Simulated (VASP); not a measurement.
# Sn (Im-3m) in VASP: further runs

Sn is run at these levels: PBEsol; tasks: single point, relaxation of cell and atoms.

Everything below comes from runs of VASP 6.6.1. Logs are shortened: lines on timing, memory, paths and dates and some standing lists are left out, and cuts for length are marked.

**1. The cell of the first run**

The structure is cubic, space group Im-3m (No. 229). Conventional cell: a = 3.736 Å, b = 3.736 Å, c = 3.736 Å, α = 90.00°, β = 90.00°, γ = 90.00°. Within 4.3 Å of Sn (site symmetry m-3m) lie 14 Sn at 3.24 to 3.74 Å.

This isn't the form of Sn at room conditions, which is tetragonal (white tin).

**2. Single point, PBEsol**

INCAR reads:

```
SYSTEM = Sn
PREC = Accurate
ENCUT = 500
EDIFF = 1E-6
ISMEAR = -1
SIGMA = 0.1
LREAL = .FALSE.
LASPH = .TRUE.
NELM = 120
ALGO = Normal
ISIF = 2
LWAVE = .FALSE.
LCHARG = .FALSE.
GGA = PS
NBANDS = 13
GGA_COMPAT = .FALSE.
```

KPOINTS reads:

```
Automatic mesh
0
G
  10 10 10
  0 0 0
```

POSCAR reads:

```
Sn
1.0
   -1.8678453917      1.8678453917      1.8678453917
    1.8678453917     -1.8678453917      1.8678453917
    1.8678453917      1.8678453917     -1.8678453917
Sn
1
Direct
    0.0000000000      0.0000000000      0.0000000000
```

Potentials or basis: VASP PAW PBE potentials, release 64 (Sn_d).

Started as:

```sh
> cat potpaw_PBE.64/Sn_d/POTCAR > POTCAR
> mpirun -np 1 vasp_std > vasp.out
```

OUTCAR:

```text
SYSTEM = Sn
   PREC = Accurate
   ENCUT = 500
   EDIFF = 1E-6
   ISMEAR = -1
   LREAL = .FALSE.
   LASPH = .TRUE.
   NELM = 120
   ISIF = 2
   GGA = PS

 ion  position               nearest neighbor table
   1  0.000  0.000  0.000-

  LATTYP: Found a body centered cubic cell.
 ALAT       =     3.7356907834

  Lattice vectors:

 A1 = (  -1.8678453917,   1.8678453917,   1.8678453917)
 A2 = (   1.8678453917,  -1.8678453917,   1.8678453917)
 A3 = (   1.8678453917,   1.8678453917,  -1.8678453917)

Analysis of symmetry for initial positions (statically):
=====================================================================
 Subroutine PRICEL returns:
 Original cell was already a primitive cell.

 Routine SETGRP: Setting up the symmetry group for a
 body centered cubic supercell.

 Subroutine GETGRP returns: Found 48 space group operations
 (whereof 48 operations were pure point group operations)
 out of a pool of 48 trial point group operations.

The static configuration has the point symmetry O_h .

Analysis of symmetry for dynamics (positions and initial velocities):
=====================================================================
 Subroutine PRICEL returns:
 Original cell was already a primitive cell.

 Routine SETGRP: Setting up the symmetry group for a
 body centered cubic supercell.

 Subroutine GETGRP returns: Found 48 space group operations
 (whereof 48 operations were pure point group operations)
 out of a pool of 48 trial point group operations.

The dynamic configuration has the point symmetry O_h .

 Subroutine INISYM returns: Found 48 space group operations
 (whereof 48 operations are pure point group operations),
 and found     1 'primitive' translations

----------------------------------------------------------------------------------------

                                     Primitive cell

  volume of cell :      26.0665

  direct lattice vectors                    reciprocal lattice vectors
    -1.867845392  1.867845392  1.867845392     0.000000000  0.267688109  0.267688109
     1.867845392 -1.867845392  1.867845392     0.267688109  0.000000000  0.267688109
     1.867845392  1.867845392 -1.867845392     0.267688109  0.267688109  0.000000000

  length of vectors
     3.235203119  3.235203119  3.235203119     0.378568154  0.378568154  0.378568154

  position of ions in fractional coordinates (direct lattice)
     0.000000000  0.000000000  0.000000000

  ion indices of the primitive-cell ions
   primitive index   ion index
                 1           1

----------------------------------------------------------------------------------------

 KPOINTS: Automatic mesh

Automatic generation of k-mesh.
 Grid dimensions read from file:
 generate k-points for:   10   10   10

 Generating k-lattice:

  Cartesian coordinates                     Fractional coordinates (reciprocal lattice)
     0.000000000  0.026768811  0.026768811     0.100000000  0.000000000  0.000000000
     0.026768811  0.000000000  0.026768811     0.000000000  0.100000000  0.000000000
     0.026768811  0.026768811  0.000000000     0.000000000  0.000000000  0.100000000

  Length of vectors
     0.037856815  0.037856815  0.037856815

  Shift w.r.t. Gamma in fractional coordinates (k-lattice)
     0.000000000  0.000000000  0.000000000

 Subroutine IBZKPT returns following result:
 ===========================================

 Found     47 irreducible k-points:

 Following reciprocal coordinates:
            Coordinates               Weight
  0.000000  0.000000  0.000000      1.000000
  0.100000  0.000000  0.000000     12.000000
  0.200000  0.000000  0.000000     12.000000
  0.300000  0.000000  0.000000     12.000000
  0.400000  0.000000  0.000000     12.000000
  0.500000  0.000000  0.000000      6.000000
[... 16 lines left out ...]
  0.300000  0.300000  0.100000      8.000000
 -0.300000  0.300000  0.100000     24.000000
 [... further k-points ...]
   k-points           NKPTS =     47   k-points in BZ     NKDIM =     47   number of bands    NBANDS=     13
   number of dos      NEDOS =    301   number of ions     NIONS =      1
   total plane-waves  NPLWV =  13824
   dimension x,y,z NGX =    24 NGY =   24 NGZ =   24
   dimension x,y,z NGXF=    48 NGYF=   48 NGZF=   48
   ions per type =               1
   NGX,Y,Z   is equivalent  to a cutoff of  12.33, 12.33, 12.33 a.u.
   NGXF,Y,Z  is equivalent  to a cutoff of  24.67, 24.67, 24.67 a.u.
 SYSTEM =  Sn
   PREC   = accura    normal or accurate (medium, high low for compatibility)
   ISTART =      0    job   : 0-new  1-cont  2-samecut
   ICHARG =      2    charge: 1-file 2-atom 10-const
   ISPIN  =      1    spin polarized calculation?
   LNONCOLLINEAR =      F non collinear calculations
   LSORBIT =      F    spin-orbit coupling
   LASPH  =      T    aspherical Exc in radial PAW
   ENCUT  =  500.0 eV  36.75 Ry    6.06 a.u.   5.90  5.90  5.90*2*pi/ulx,y,z
   NELM   =    120;   NELMIN=  2; NELMDL= -5     # of ELM steps
   EDIFF  = 0.1E-05   stopping-criterion for ELM
   LREAL  =      F    real-space projection
   EDIFFG = 0.1E-04   stopping-criterion for IOM
   NSW    =      0    number of steps for IOM
   IBRION =     -1    ionic relax: 0-MD 1-quasi-New 2-CG
   NFREE  =      0    steps in history (QN), initial steepest desc. (CG)
   ISIF   =      2    stress and relaxation
   ISYM   =      2    0-nonsym 1-usesym 2-fastsym
   POTIM  = 0.5000    time-step for ionic-motion
   TEBEG  =    0.0;   TEEND  =   0.0 temperature during run
   PSTRESS=    0.0 pullay stress
   NELECT =      14.0000    total number of electrons
   NUPDOWN=      -1.0000    fix difference up-down
   EMIN   =  10.00;   EMAX   =-10.00  energy-range for DOS
   EFERMI =   0.00;   METHOD = LEGACY
   ISMEAR =    -1;   SIGMA  =   0.10  broadening in eV -4-tet -1-fermi 0-gaus
   EFERMI_NEDOS =   21; number of points for ismear=-14 and -15
   IALGO  =     38    algorithm
   IMIX   =      4    mixing-type and parameters
     AMIX     =   0.40;   BMIX     =  1.00
     AMIX_MAG =   1.60;   BMIX_MAG =  1.00
  volume/ion in A,a.u.               =      26.07       175.91
  Fermi-wavevector in a.u.,A,eV,Ry     =   1.330730  2.514715 24.093770  1.770842
  Thomas-Fermi vector in A             =   2.459795
   LORBIT       =      0    0 simple, 1 ext, 2 COOP (PROOUT), +10 PAW based schemes
   GGA     = PS    functional components
   LHFCALC =     F    Hartree Fock is set to
   AEXX    =    0.0000 exact exchange contribution
   IVDW    =     0    specifies the selected vdW correction
   LEPSILON=     F    determine dielectric tensor
   LRPA    =     F    only Hartree local field effects (RPA)
 non-spin polarized calculation
  energy-cutoff  :      500.00
  volume of cell :       26.07
 maximum number of plane-waves:       682
   NGX = 11   NGY = 11   NGZ = 11

 number of electron      13.9999991 magnetization

 Free energy of the ion-electron system (eV)
  ---------------------------------------------------
  ext. energy  EPLUGINS =         0.00000000
  ---------------------------------------------------
  free energy    TOTEN  =        -4.22965432 eV

  energy without entropy =       -4.20646984  energy(sigma->0) =       -4.21806208

 E-fermi :   8.4145     XC(G=0): -10.7046

 val. band max:        8.3876094796   @ k =   0.2000   0.2000   0.2000
 cond. band min:       8.4248384013   @ k =  -0.4000   0.4000   0.4000
 fundamental gap:      0.0372289217
 Fermi energy:         8.4145408538

 k-point     1 :       0.0000    0.0000    0.0000
  band No.  band energies     occupation
      1     -13.0365      2.00000
      2     -13.0365      2.00000
      3     -13.0365      2.00000
      4     -12.8779      2.00000
      5     -12.8779      2.00000
      6      -2.9678      2.00000
      7      16.7862      0.00000
      8      16.7862      0.00000
      9      16.7862      0.00000
     10      20.6514      0.00000
     11      20.6514      0.00000
     12      20.6514      0.00000
     13      21.5101      0.00000

 k-point     2 :       0.1000    0.0000    0.0000
  band No.  band energies     occupation
      1     -13.0416      2.00000
      2     -13.0294      2.00000
      3     -13.0128      2.00000
      4     -12.8835      2.00000
      5     -12.8785      2.00000
      6      -2.7418      2.00000
      7      14.9610      0.00000
      8      15.9420      0.00000
      9      16.4615      0.00000
     10      19.1366      0.00000
     11      19.4798      0.00000
     12      20.3437      0.00000
     13      22.2419      0.00000

 k-point     3 :       0.2000    0.0000    0.0000
  band No.  band energies     occupation
      1     -13.0550      2.00000
      2     -13.0148      2.00000
      3     -12.9501      2.00000
      4     -12.8952      2.00000
      5     -12.8801      2.00000
      6      -2.0618      2.00000
      7      11.6781      0.00000
      8      14.4967      0.00000
      9      15.6494      0.00000
     10      17.9995      0.00000
     11      18.3246      0.00000
     12      20.5864      0.00000
     13      22.7630      0.00000

 k-point     4 :       0.3000    0.0000    0.0000
  band No.  band energies     occupation
      1     -13.0715      2.00000
      2     -13.0089      2.00000
      3     -12.8991      2.00000
      4     -12.8820      2.00000
      5     -12.8714      2.00000
      6      -0.9294      2.00000
      7       8.4469      0.83973
      8      13.2595      0.00000
      9      14.8024      0.00000
     10      17.2321      0.00000
     11      17.5043      0.00000
     12      21.5408      0.00000
     13      23.4148      0.00000

 k-point     5 :       0.4000    0.0000    0.0000
  band No.  band energies     occupation
      1     -13.0848      2.00000
      2     -13.0160      2.00000
      3     -12.8917      2.00000
      4     -12.8835      2.00000
      5     -12.8067      2.00000
      6       0.6176      2.00000
      7       5.5926      2.00000
      8      12.4587      0.00000
      9      14.2213      0.00000
     10      16.7875      0.00000
     11      17.0172      0.00000
     12      22.8859      0.00000
     13      24.1884      0.00000
[... 257 lines left out ...]
 k-point    22 :      -0.2000    0.2000    0.1000
  band No.  band energies     occupation
      1     -13.0308      2.00000
      2     -13.0031      2.00000
      3     -12.9539      2.00000
      4     -12.9113      2.00000
      5     -12.8800      2.00000
      6      -1.8360      2.00000
      7      11.8034      0.00000
      8      13.6283      0.00000
      9      14.4715      0.00000
     10      17.3895      0.00000
     11      19.4959      0.00000
     12      19.9488      0.00000
     13      23.4852      0.00000

 k-point    23 :       0.3000    0.3000    0.1000
  band No.  band energies     occupation
      1     -13.0395      2.00000
      2     -12.9268      2.00000
      3     -12.9268      2.00000
      4     -12.8783      2.00000
      5     -12.8783      2.00000
      6       3.0987      2.00000
      7       6.0290      2.00000
      8       6.0290      2.00000
      9      10.0935      0.00000
     10      22.9487      0.00000
     11      23.5844      0.00000
     12      23.5844      0.00000
     13      27.4339      0.00000

 k-point    24 :      -0.3000    0.3000    0.1000
  band No.  band energies     occupation
      1     -13.0462      2.00000
      2     -12.9960      2.00000
      3     -12.9153      2.00000
      4     -12.8875      2.00000
      5     -12.8745      2.00000
      6      -0.7054      2.00000
      7       8.6361      0.19677
      8      12.4355      0.00000
      9      13.7723      0.00000
     10      17.6520      0.00000
     11      18.6636      0.00000
     12      19.6586      0.00000
     13      25.5822      0.00000

 [... further k-points ...]

------------------------ aborting loop because EDIFF is reached ----------------------------------------

  FORCE on cell =-STRESS in cart. coord.  units (eV):
  Direction    XX          YY          ZZ          XY          YZ          ZX
  --------------------------------------------------------------------------------------
  -------------------------------------------------------------------------------------
  Total       -0.0080670     -0.0080670     -0.0080670     -0.0000000      0.0000000      0.0000000
  in kB       -0.4958370     -0.4958370     -0.4958370     -0.0000000      0.0000000      0.0000000
  external PRESSURE =      -0.4958370 kB  Pullay stress =       0.0000000 kB

 VOLUME and BASIS-vectors are now :
 -----------------------------------------------------------------------------
  energy-cutoff  :      500.00
  volume of cell :       26.07
      direct lattice vectors                 reciprocal lattice vectors
    -1.867845392  1.867845392  1.867845392     0.000000000  0.267688109  0.267688109
     1.867845392 -1.867845392  1.867845392     0.267688109  0.000000000  0.267688109
     1.867845392  1.867845392 -1.867845392     0.267688109  0.267688109  0.000000000

 POSITION                                       TOTAL-FORCE (eV/Angst)
 -----------------------------------------------------------------------------------
      0.00000      0.00000      0.00000        -0.000000      0.000000      0.000000
 -----------------------------------------------------------------------------------
    total drift:                               -0.000000      0.000000      0.000000

  FREE ENERGIE OF THE ION-ELECTRON SYSTEM (eV)
  ---------------------------------------------------
  free  energy   TOTEN  =        -4.2296543231 eV

  energy  without entropy=       -4.2064698397  energy(sigma->0) =       -4.21806208
```

It took 7.2 s on 1 thread of Intel Xeon (Emerald Rapids), shared host; peak memory 0.14 GiB.

Results:

```yaml
Free_energy: -4.2297 eV
Pressure: 0.0 GPa
Band_gap_on_the_k_mesh: zero (bands 7 and 8 overlap by 10.76 eV)
```

Caveat: the PAW data sets were made with another functional, which shifts forces and pressure a little; spin-orbit coupling is left out, which moves the levels of the heavy elements.

**3. Relaxation of cell and atoms, PBEsol**

This run uses another cell than the first one, of 27.20 Å³/atom.

INCAR reads:

```
SYSTEM = Sn
  PREC = Accurate
  ENCUT = 500
  EDIFF = 1E-7
  ISMEAR = -1
  SIGMA = 0.1
  LREAL = .False.
  LASPH = .True.
  NELM = 120
  ALGO = Normal
  ISIF = 3
  LWAVE = .False.
  LCHARG = .False.
  GGA = PS
  IBRION = 2
  NSW = 80
  EDIFFG = -0.05
  GGA_COMPAT = .False.
  NELMIN = 4
```

KPOINTS reads:

```
regular mesh
0
Gamma
  10 10 10
  0 0 0
```

POSCAR reads:

```
Sn
1.0
   -1.8946520000      1.8946520000      1.8946520000
    1.8946520000     -1.8946520000      1.8946520000
    1.8946520000      1.8946520000     -1.8946520000
Sn
1
Direct
    0.0000000000      0.0000000000      0.0000000000
```

Potentials or basis: VASP PAW PBE potentials, release 64 (Sn_d).

Started as:

```sh
> cat potpaw_PBE.64/Sn_d/POTCAR > POTCAR
> mpirun -np 1 vasp_std > vasp.out
```

Run time: 16 s. Hardware: 1 thread of Intel Xeon 8481C, shared host; peak memory 0.15 GiB.

Results (log left out):

| Item | Value |
| --- | --- |
| Free energy | -4.2302 eV |
| Relaxed volume | 26.03 Å³/atom |
| Relaxed cell | a = 3.234 Å, b = 3.234 Å, c = 3.234 Å, α = 109.47°, β = 109.47°, γ = 109.47° |
| Space group after relaxing (to 0.1 Å) | Im-3m (No. 229) |
| Energy gained by relaxing | 8.1 meV/atom |
| Ionic steps | 3 |
| Pressure after relaxing | 0.0 GPa |
| Band gap on the k mesh | zero (bands 7 and 8 overlap by 10.77 eV) |

Step by step:
| step | energy change (eV) | largest force (eV/Å) | pressure (GPa) | volume (Å³) |
| --- | --- | --- | --- | --- |
| 1 | 0.0000 | 0.0000 | -2.12 | 27.20 |
| 2 | -0.0078 | 0.0000 | 0.46 | 25.81 |
| 3 | -0.0081 | 0.0000 | 0.01 | 26.03 |

Final structure:
```cif
data_structure
_symmetry_space_group_name_H-M 'P 1'
_symmetry_Int_Tables_number 1
_cell_length_a 3.2338
_cell_length_b 3.2338
_cell_length_c 3.2338
_cell_angle_alpha 109.471
_cell_angle_beta 109.471
_cell_angle_gamma 109.471
_cell_volume 26.03
loop_
_atom_site_label
_atom_site_type_symbol
_atom_site_fract_x
_atom_site_fract_y
_atom_site_fract_z
_atom_site_occupancy
Sn1 Sn 0.00000 0.00000 0.00000 1
```

Levels at points of the mesh, in eV from the Fermi level:
```csv
k point,band 4,band 5,band 6,band 7,band 8,band 9,band 10,band 11
"(0.00, 0.00, 0.00)",-21.29,-21.29,-11.39,8.38,8.38,8.38,12.24,12.24
"(0.50, 0.00, 0.00)",-21.30,-21.20,-6.45,-4.62,3.77,5.61,8.24,8.45
"(0.50, 0.50, 0.50)",-21.22,-21.22,-2.22,-0.50,-0.50,-0.50,3.86,3.86
```

Caveat: the PAW data sets were made with another functional, which shifts forces and pressure a little; spin-orbit coupling is left out, which moves the levels of the heavy elements.

The gap in the log of VASP goes by the Fermi energy; the results here count the filled bands.